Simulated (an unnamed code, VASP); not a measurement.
# One calculation of HfC, two programs

File INCAR:

```
ALGO = Normal ; EDIFF = 1E-8
ENCUT = 520 ; GGA = RP
GGA_COMPAT = False ; ISIF = 2
ISMEAR = -1 ; LASPH = True
LCHARG = False ; LEFG = True
LREAL = False ; LWAVE = False
NBANDS = 14 ; NELM = 120
PREC = Accurate ; SIGMA = 0.05
```

File KPOINTS:

```
k-points
0
Gamma
  10 10 10
```

The input POSCAR:

```
HfC
1.0
    0.0000000000      2.3171388429      2.3171388429
    2.3171388429      0.0000000000      2.3171388429
    2.3171388429      2.3171388429      0.0000000000
Hf C
1 1
Direct
    0.0000000000      0.0000000000      0.0000000000
    0.5000000000      0.5000000000      0.5000000000
```

Input for the unnamed code:

```yaml
crystal:
  lattice:
    - [0.0, 2.3171388429, 2.3171388429]
    - [2.3171388429, 0.0, 2.3171388429]
    - [2.3171388429, 2.3171388429, 0.0]
  atoms:
    - { symbol: Hf, position: [0.0, 0.0, 0.0] }
    - { symbol: C, position: [0.5, 0.5, 0.5] }
kpoints:
  mp_grid: { grid: [10, 10, 10] }
scf:
  occupations: { method: fermi_dirac, width: 0.05 }
  eigensolver: { kind: davidson }
  algorithm: density_mixing
hamiltonian:
  xc: rpbe
  pseudopotentials: { kind: paw }
output:
  forces: true
  stress: true
  populations: true
  efg: { quadrupole_moments_barn: { Hf: 3.365 }, contact_densities: true }
  write_density: true
  write_potential: true
  elf: true
  volumetric_format: npy
```

Alike in both runs: task electric field gradients; functional RPBE; k mesh 10 × 10 × 10; occupations fermi-dirac, width 0.05 eV; no spin polarisation.

|  | VASP | unnamed code |
| --- | --- | --- |
| version | VASP 6.6.1 | unnamed code |
| potentials or method | VASP PAW PBE potentials, release 64 (Hf_pv, C) | plane-wave PAW, scalar-relativistic |
| plane-wave cutoff (eV) | 520 | 420 |
| valence electrons in the cell | 14 | 30 |

|  | VASP | unnamed code | unnamed code less VASP |
| --- | --- | --- | --- |
| pressure (GPa) | 6.1 | 6.8 | +0.72 |

VASP's potentials were made for PBE, not for RPBE. VASP's potentials hold 14 valence electrons a cell and the unnamed code's 30, so a difference there can come from the potentials and not from the codes.

Neither program's run includes spin-orbit coupling.

Time and hardware:

|  | unnamed code | VASP |
| --- | --- | --- |
| wall time | 4.4 s | not given |
| run on | 1 thread | 1 core |
| processor | Arm Neoverse V2 | Intel Xeon (Emerald Rapids) |
| launch command | `dft run input.yaml --threads 1 --pin off --max-ram 3072MiB --backend cpu --events-out ev --progress --plain --runs-dir out` | `mpirun -np 1 vasp_std > vasp.out` |

Each time is that of a single run on a host shared with other jobs, which can slow it. A time includes anything else that the run computed. The unnamed code was a development build. These times show the scale of the cost.
